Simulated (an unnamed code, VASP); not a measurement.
**One calculation of ScSb2P3, two programs**

Contents of INCAR:

```
SYSTEM = ScSb2P3
PREC = Accurate
ENCUT = 600
EDIFF = 1E-6
ISMEAR = 0
SIGMA = 0.1
LREAL = .FALSE.
LASPH = .TRUE.
NELM = 60
ALGO = Fast
ISIF = 3
LWAVE = .FALSE.
LCHARG = .FALSE.
GGA = PE
IBRION = 2
NSW = 100
EDIFFG = -0.01
```

Contents of KPOINTS:

```
Automatic mesh
0
G
  10 10 4
  0 0 0
```

File POSCAR:

```
ScSb2P3
1.0
    3.5484184817      0.0000000000      0.0000000000
    0.0000000000      3.5484184817      0.0000000000
    0.0000000000      0.0000000000     10.6305282316
Sc Sb P
1 2 3
Direct
    0.0000000000      0.0000000000      0.0000000000
    0.5000000000      0.5000000000      0.2616178649
    0.5000000000      0.5000000000      0.7383821351
    0.0000000000      0.5000000000      0.5000000000
    0.5000000000      0.0000000000      0.5000000000
    0.5000000000      0.5000000000      0.0000000000
```

Input for the unnamed code:

```yaml
crystal:
  lattice:
    - [3.5484184817, 0.0, 0.0]
    - [0.0, 3.5484184817, 0.0]
    - [0.0, 0.0, 10.6305282316]
  atoms:
    - { symbol: Sc, position: [0.0, 0.0, 0.0] }
    - { symbol: Sb, position: [0.5, 0.5, 0.2616178649] }
    - { symbol: Sb, position: [0.5, 0.5, 0.7383821351] }
    - { symbol: P, position: [0.0, 0.5, 0.5] }
    - { symbol: P, position: [0.5, 0.0, 0.5] }
    - { symbol: P, position: [0.5, 0.5, 0.0] }
basis:
  ecutwfc: 420
kpoints:
  mp_grid: { grid: [10, 10, 4] }
hamiltonian:
  xc: pbe
scf:
  occupations: { method: gaussian, width: 0.1 }
output:
  forces: true
  stress: true
  eigenvalues: true
relax:
  adjacent_minimum: "off"
  f_tol: 0.01
  max_steps: 80
  cell: { stress_tol: 0.05 }
```

Alike in both runs: task relaxation of cell and atoms; functional PBE; k mesh 10 × 10 × 4; occupations gaussian, width 0.1 eV; no spin polarisation.

|  | VASP | unnamed code |
| --- | --- | --- |
| version | VASP 6.6.1 | unnamed code |
| potentials or method | VASP PAW PBE potentials, release 64 (Sc_sv, Sb, P) | scalar-relativistic, plane waves, PAW |
| plane-wave cutoff (eV) | 600 | 420 |
| valence electrons in the cell | 36 | 56 |

|  | VASP | unnamed code | unnamed code less VASP |
| --- | --- | --- | --- |
| gap on the k mesh at the Fermi level, each at its own relaxed structure (eV) | none | none | - |
| relaxed volume (Å³/atom) | 22.46 | 22.48 | +0.019 |
| relaxed length of the cell vector where the two differ most in proportion (Å) | 10.958 | 10.971 | +0.0127 |

A gap of «none» marks a metal or a gap that the smearing closes. VASP's potentials hold 36 valence electrons a cell and the unnamed code's 56, so a difference there can come from the potentials and not from the codes.

Spin-orbit coupling is off throughout.

Run times:

|  | unnamed code | VASP |
| --- | --- | --- |
| wall time | 71 s | not given |
| run on | 1 thread | 1 core |
| processor | AMD EPYC 7R43 (Zen 3) | virtual AMD Turin |
| launch command | `dft run input.yaml --threads 1 --pin off --max-ram 2560MiB --backend cpu --events-out ev --progress --plain --runs-dir out` | `mpirun -np 1 vasp_std > vasp.out` |

Each run was timed once on a host shared with other jobs, which can slow it. The unnamed code's time covers its whole relaxation, of 6 steps. The unnamed code was a development build. These times show the scale of the cost.
